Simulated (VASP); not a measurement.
# MgS (F-43m) in VASP: a series of runs

Runs on MgS. Level: PBEsol. Tasks: single point.

All numbers are computed with VASP 6.6.1; they aren't measurements. Logs are shortened: lines on timing, memory, paths and dates and some standing lists are left out, and cuts for length are marked.

**1. The cell of the first run**

It takes space group F-43m (No. 216, cubic). Conventional cell: a = 5.652 Å, b = 5.652 Å, c = 5.652 Å, α = 90.00°, β = 90.00°, γ = 90.00°. Mg (site symmetry -43m) has 4 S at 2.45 Å within 3.2 Å. Within 3.2 Å of S (site symmetry -43m) lie 4 Mg at 2.45 Å.

**2. Single point, PBEsol**

INCAR

```
PREC = Accurate
ENCUT = 600
EDIFF = 1E-6
ISMEAR = 0
SIGMA = 0.02
LREAL = False
LASPH = True
NELM = 120
ALGO = Normal
ISIF = 2
LWAVE = False
LCHARG = False
GGA = PS
NBANDS = 16
GGA_COMPAT = False
```

KPOINTS

```
Automatic mesh
0
Gamma
  6 6 4
```

POSCAR

```
MgS
1.0
    3.9962471138      0.0000000000      0.0000000000
    0.0000000000      3.9962471138      0.0000000000
    0.0000000000      0.0000000000      5.6515469315
Mg S
2 2
Direct
    0.0000000000      0.0000000000      0.0000000000
    0.5000000000      0.5000000000      0.5000000000
    0.0000000000      0.5000000000      0.2500000000
    0.5000000000      1.0000000000      0.7500000000
```

Potentials or basis: VASP PAW PBE potentials, release 64 (Mg, S).

Run with:

```bash
> cat potpaw_PBE.64/Mg/POTCAR potpaw_PBE.64/S/POTCAR > POTCAR
> mpirun -np 1 vasp_std > vasp.out
```

OUTCAR:

```text
PREC = Accurate
   ENCUT = 600
   EDIFF = 1E-6
   ISMEAR = 0
   LREAL = False
   LASPH = True
   NELM = 120
   ISIF = 2
   GGA = PS

 ion  position               nearest neighbor table
   1  0.000  0.000  0.000-   3 2.45   4 2.45   3 2.45   4 2.45
   2  0.500  0.500  0.500-   3 2.45   4 2.45   4 2.45   3 2.45
   3  0.000  0.500  0.250-   1 2.45   2 2.45   1 2.45   2 2.45
   4  0.500  0.000  0.750-   1 2.45   2 2.45   2 2.45   1 2.45

  LATTYP: Found a simple tetragonal cell.
 ALAT       =     3.9962471138
 C/A-ratio  =     1.4142135785

  Lattice vectors:

 A1 = (   3.9962471138,   0.0000000000,   0.0000000000)
 A2 = (   0.0000000000,   3.9962471138,   0.0000000000)
 A3 = (   0.0000000000,   0.0000000000,   5.6515469315)

Analysis of symmetry for initial positions (statically):
=====================================================================
 Subroutine PRICEL returns following result:

  LATTYP: Found a face centered cubic cell.
 ALAT       =     5.6515468992

  Lattice vectors:

 A1 = (  -1.9981235569,  -1.9981235569,  -2.8257734657)
 A2 = (   1.9981235569,  -1.9981235569,  -2.8257734657)
 A3 = (   0.0000000000,  -3.9962471138,   0.0000000000)

   2 primitive cells build up your supercell.

 Routine SETGRP: Setting up the symmetry group for a
 simple tetragonal supercell.

 Subroutine GETGRP returns: Found  8 space group operations
 (whereof  8 operations were pure point group operations)
 out of a pool of 16 trial point group operations.

The static configuration has the point symmetry D_2d.

Analysis of symmetry for dynamics (positions and initial velocities):
=====================================================================
 Subroutine PRICEL returns following result:

  LATTYP: Found a face centered cubic cell.
 ALAT       =     5.6515468992

  Lattice vectors:

 A1 = (  -1.9981235569,  -1.9981235569,  -2.8257734657)
 A2 = (   1.9981235569,  -1.9981235569,  -2.8257734657)
 A3 = (   0.0000000000,  -3.9962471138,   0.0000000000)

   2 primitive cells build up your supercell.

 Routine SETGRP: Setting up the symmetry group for a
 simple tetragonal supercell.

 Subroutine GETGRP returns: Found  8 space group operations
 (whereof  8 operations were pure point group operations)
 out of a pool of 16 trial point group operations.

The dynamic configuration has the point symmetry D_2d.

 Subroutine INISYM returns: Found  8 space group operations
 (whereof  8 operations are pure point group operations),
 and found     2 'primitive' translations

----------------------------------------------------------------------------------------

                                     Primitive cell

  volume of cell :      45.1276

  direct lattice vectors                    reciprocal lattice vectors
    -1.998123557 -1.998123557 -2.825773466    -0.250234776 -0.000000000 -0.176942705
     1.998123557 -1.998123557 -2.825773466     0.250234776 -0.000000000 -0.176942705
     0.000000000 -3.996247114  0.000000000     0.000000000 -0.250234776  0.176942705

  length of vectors
     3.996247137  3.996247137  3.996247114     0.306473757  0.306473757  0.306473757

  position of ions in fractional coordinates (direct lattice)
     0.000000000  0.000000000  0.000000000
     0.750000000  0.750000000  0.750000000

  ion indices of the primitive-cell ions
   primitive index   ion index
                 1           1
                 2           3

----------------------------------------------------------------------------------------

 KPOINTS: Automatic mesh

Automatic generation of k-mesh.
 Grid dimensions read from file:
 generate k-points for:    6    6    4

 Generating k-lattice:

  Cartesian coordinates                     Fractional coordinates (reciprocal lattice)
     0.041705796  0.000000000  0.000000000     0.166666667  0.000000000  0.000000000
     0.000000000  0.041705796  0.000000000     0.000000000  0.166666667  0.000000000
     0.000000000  0.000000000  0.044235676     0.000000000  0.000000000  0.250000000

  Length of vectors
     0.041705796  0.041705796  0.044235676

  Shift w.r.t. Gamma in fractional coordinates (k-lattice)
     0.000000000  0.000000000  0.000000000

 Subroutine IBZKPT returns following result:
 ===========================================

 Found     30 irreducible k-points:

 Following reciprocal coordinates:
            Coordinates               Weight
  0.000000  0.000000  0.000000      1.000000
  0.166667  0.000000  0.000000      4.000000
  0.333333  0.000000  0.000000      4.000000
  0.500000  0.000000  0.000000      2.000000
  0.166667  0.166667  0.000000      4.000000
  0.333333  0.166667  0.000000      8.000000
[... 16 lines left out ...]
  0.333333  0.000000  0.500000      4.000000
  0.500000  0.000000  0.500000      2.000000
 [... further k-points ...]
   k-points           NKPTS =     30   k-points in BZ     NKDIM =     30   number of bands    NBANDS=     16
   number of dos      NEDOS =    301   number of ions     NIONS =      4
   total plane-waves  NPLWV =  49152
   dimension x,y,z NGX =    32 NGY =   32 NGZ =   48
   dimension x,y,z NGXF=    64 NGYF=   64 NGZF=   96
   ions per type =               2   2
   NGX,Y,Z   is equivalent  to a cutoff of  13.31, 13.31, 14.12 a.u.
   NGXF,Y,Z  is equivalent  to a cutoff of  26.62, 26.62, 28.24 a.u.
 SYSTEM =  unknown system
   PREC   = accura    normal or accurate (medium, high low for compatibility)
   ISTART =      0    job   : 0-new  1-cont  2-samecut
   ICHARG =      2    charge: 1-file 2-atom 10-const
   ISPIN  =      1    spin polarized calculation?
   LNONCOLLINEAR =      F non collinear calculations
   LSORBIT =      F    spin-orbit coupling
   LASPH  =      T    aspherical Exc in radial PAW
   ENCUT  =  600.0 eV  44.10 Ry    6.64 a.u.   7.98  7.98 11.29*2*pi/ulx,y,z
   NELM   =    120;   NELMIN=  2; NELMDL= -5     # of ELM steps
   EDIFF  = 0.1E-05   stopping-criterion for ELM
   LREAL  =      F    real-space projection
   EDIFFG = 0.1E-04   stopping-criterion for IOM
   NSW    =      0    number of steps for IOM
   IBRION =     -1    ionic relax: 0-MD 1-quasi-New 2-CG
   NFREE  =      0    steps in history (QN), initial steepest desc. (CG)
   ISIF   =      2    stress and relaxation
   ISYM   =      2    0-nonsym 1-usesym 2-fastsym
   POTIM  = 0.5000    time-step for ionic-motion
   TEBEG  =    0.0;   TEEND  =   0.0 temperature during run
   PSTRESS=    0.0 pullay stress
   NELECT =      16.0000    total number of electrons
   NUPDOWN=      -1.0000    fix difference up-down
   EMIN   =  10.00;   EMAX   =-10.00  energy-range for DOS
   EFERMI =   0.00;   METHOD = LEGACY
   ISMEAR =     0;   SIGMA  =   0.02  broadening in eV -4-tet -1-fermi 0-gaus
   EFERMI_NEDOS =   21; number of points for ismear=-14 and -15
   IALGO  =     38    algorithm
   IMIX   =      4    mixing-type and parameters
     AMIX     =   0.40;   BMIX     =  1.00
     AMIX_MAG =   1.60;   BMIX_MAG =  1.00
  volume/ion in A,a.u.               =      22.56       152.27
  Fermi-wavevector in a.u.,A,eV,Ry     =   0.919653  1.737893 11.507294  0.845762
  Thomas-Fermi vector in A             =   2.044871
   LORBIT       =      0    0 simple, 1 ext, 2 COOP (PROOUT), +10 PAW based schemes
   GGA     = PS    functional components
   LHFCALC =     F    Hartree Fock is set to
   AEXX    =    0.0000 exact exchange contribution
   IVDW    =     0    specifies the selected vdW correction
   LEPSILON=     F    determine dielectric tensor
   LRPA    =     F    only Hartree local field effects (RPA)
 non-spin polarized calculation
 Gauss-broadening in eV      SIGMA  =   0.02
  energy-cutoff  :      600.00
  volume of cell :       90.26
 maximum number of plane-waves:      3080
 NGX is ok and might be reduce to    32

 number of electron      16.0000001 magnetization

 Free energy of the ion-electron system (eV)
  ---------------------------------------------------
  ext. energy  EPLUGINS =         0.00000000
  ---------------------------------------------------
  free energy    TOTEN  =       -17.83575877 eV

  energy without entropy =      -17.83575877  energy(sigma->0) =      -17.83575877

 E-fermi :   1.1603     XC(G=0):  -8.5978

 val. band max:        1.0353314218   @ k =   0.0000   0.0000   0.0000
 cond. band min:       4.3581504375   @ k =   0.0000   0.0000   0.0000
 fundamental gap:      3.3228190157
 Fermi energy:         1.1603034232

 k-point     1 :       0.0000    0.0000    0.0000
  band No.  band energies     occupation
      1     -10.2520      2.00000
      2      -9.3239      2.00000
      3      -1.8321      2.00000
      4      -0.0200      2.00000
      5      -0.0200      2.00000
      6       1.0353      2.00000
[... 8 lines left out ...]
     15      11.8304      0.00000
     16      11.8305      0.00000

 k-point     2 :       0.1667    0.0000    0.0000
  band No.  band energies     occupation
      1     -10.1461      2.00000
      2      -9.3239      2.00000
      3      -1.6692      2.00000
      4      -0.5272      2.00000
      5       0.0840      2.00000
      6       0.2847      2.00000
[... 8 lines left out ...]
     15      10.9272      0.00000
     16      11.2360      0.00000

 k-point     3 :       0.3333    0.0000    0.0000
  band No.  band energies     occupation
      1      -9.8748      2.00000
      2      -9.3766      2.00000
      3      -1.4149      2.00000
      4      -1.0074      2.00000
      5      -0.8222      2.00000
      6       0.3303      2.00000
[... 8 lines left out ...]
     15       9.9122      0.00000
     16      10.2335      0.00000
[... 362 lines left out ...]
 k-point    23 :       0.3333    0.0000    0.5000
  band No.  band energies     occupation
      1      -9.6229      2.00000
      2      -9.6229      2.00000
      3      -1.8394      2.00000
      4      -1.8394      2.00000
      5       0.5960      2.00000
      6       0.5960      2.00000
[... 8 lines left out ...]
     15       9.4596      0.00000
     16       9.4596      0.00000

 k-point    24 :       0.5000    0.0000    0.5000
  band No.  band energies     occupation
      1      -9.5501      2.00000
      2      -9.5501      2.00000
      3      -2.1671      2.00000
      4      -2.1671      2.00000
      5       0.7030      2.00000
      6       0.7030      2.00000
[... 8 lines left out ...]
     15       9.4848      0.00000
     16       9.4848      0.00000

 [... further k-points ...]

------------------------ aborting loop because EDIFF is reached ----------------------------------------

  FORCE on cell =-STRESS in cart. coord.  units (eV):
  Direction    XX          YY          ZZ          XY          YZ          ZX
  --------------------------------------------------------------------------------------
  -------------------------------------------------------------------------------------
  Total       -0.0316687     -0.0316687     -0.0360587      0.0000000      0.0000000      0.0000000
  in kB       -0.5621715     -0.5621715     -0.6401006      0.0000000      0.0000000      0.0000000
  external PRESSURE =      -0.5881479 kB  Pullay stress =       0.0000000 kB

 VOLUME and BASIS-vectors are now :
 -----------------------------------------------------------------------------
  energy-cutoff  :      600.00
  volume of cell :       90.26
      direct lattice vectors                 reciprocal lattice vectors
     3.996247114  0.000000000  0.000000000     0.250234776  0.000000000  0.000000000
     0.000000000  3.996247114  0.000000000     0.000000000  0.250234776  0.000000000
     0.000000000  0.000000000  5.651546932     0.000000000  0.000000000  0.176942705

 POSITION                                       TOTAL-FORCE (eV/Angst)
 -----------------------------------------------------------------------------------
      0.00000      0.00000      0.00000        -0.000000      0.000000      0.000000
      1.99812      1.99812      2.82577         0.000000     -0.000000      0.000000
      0.00000      1.99812      1.41289        -0.000000     -0.000000     -0.000000
      1.99812      0.00000      4.23866        -0.000000     -0.000000      0.000000
 -----------------------------------------------------------------------------------
    total drift:                                0.000000      0.000000     -0.000000

  FREE ENERGIE OF THE ION-ELECTRON SYSTEM (eV)
  ---------------------------------------------------
  free  energy   TOTEN  =       -17.8357587736 eV

  energy  without entropy=      -17.8357587736  energy(sigma->0) =      -17.83575877
```

Run time: 28 s. Hardware: 1 thread of Intel Xeon 8481C, shared host; peak memory 0.23 GiB.

What came out:

```
Free energy            : -17.8358 eV
Pressure               : -0.1 GPa
Band gap on the k mesh : 3.32 eV
```

Levels at points of the mesh, in eV from the valence-band top:
| k point | band 6 | band 7 | band 8 | band 9 | band 10 | band 11 |
| --- | --- | --- | --- | --- | --- | --- |
| (0.00, 0.00, 0.00) | 0.00 | 0.00 | 0.00 | 3.32 | 3.71 | 5.55 |
| (0.50, 0.00, 0.00) | -1.43 | -0.35 | -0.35 | 6.28 | 6.28 | 6.71 |
| (0.50, 0.50, 0.00) | -1.06 | -1.06 | -1.06 | 3.71 | 3.71 | 5.55 |
| (0.00, 0.00, 0.50) | -0.58 | -0.58 | -0.58 | 5.03 | 5.03 | 6.45 |
| (0.50, 0.00, 0.50) | -0.33 | -0.33 | -0.33 | 5.01 | 5.01 | 7.55 |
| (0.50, 0.50, 0.50) | -1.89 | -1.37 | -1.37 | 5.39 | 5.39 | 7.92 |

Caveat: the PAW data sets were made with another functional, which shifts forces and pressure a little. A k mesh can miss the band edges.

**3. Single point, PBEsol**

INCAR

```
SYSTEM = MgS
ALGO = Normal ; EDIFF = 1E-6
ENCUT = 600 ; GGA = PS
GGA_COMPAT = .FALSE. ; ISIF = 2
ISMEAR = 0 ; LASPH = .TRUE.
LCHARG = .FALSE. ; LREAL = .FALSE.
LWAVE = .FALSE. ; NBANDS = 16
NELM = 120 ; PREC = Accurate
SIGMA = 0.1
```

KPOINTS

```
k-points
0
G
  4 4 4
  0 0 0
```

POSCAR is that of step 2.

Potentials or basis: VASP PAW PBE potentials, release 64 (Mg, S).

Run with:

```bash
> cat potpaw_PBE.64/Mg/POTCAR potpaw_PBE.64/S/POTCAR > POTCAR
> mpirun -np 1 vasp_std > vasp.out
```

Wall time 22 s (1 thread of Intel Xeon 8481C, shared host); peak memory 0.22 GiB.

It converged, with:

| Item | Value |
| --- | --- |
| Free energy | -17.8254 eV |
| Pressure | 0.0 GPa |
| Band gap on the k mesh | 3.32 eV |

Levels at points of the mesh, in eV from the valence-band top:
```tsv
k point	band 4	band 5	band 6	band 7	band 8	band 9	band 10	band 11	band 12	band 13
(0.00, 0.00, 0.00)	-1.06	-1.06	0.00	0.00	0.00	3.32	3.70	5.55	7.88	7.88
(0.50, 0.00, 0.00)	-2.48	-1.43	-1.43	-0.35	-0.35	6.27	6.27	6.71	6.71	7.90
(0.50, 0.50, 0.00)	-2.87	-1.06	-1.06	-1.06	-1.06	3.70	3.70	5.55	5.55	11.08
(0.00, 0.00, 0.50)	-1.79	-0.58	-0.58	-0.58	-0.58	5.03	5.03	6.44	6.44	8.31
(0.50, 0.00, 0.50)	-3.20	-0.33	-0.33	-0.33	-0.33	5.01	5.01	7.55	7.55	7.55
(0.50, 0.50, 0.50)	-2.33	-1.89	-1.89	-1.37	-1.37	5.39	5.39	7.91	7.91	8.07
```

Caveat: the PAW data sets were made with another functional, which shifts forces and pressure a little. A k mesh can miss the band edges.
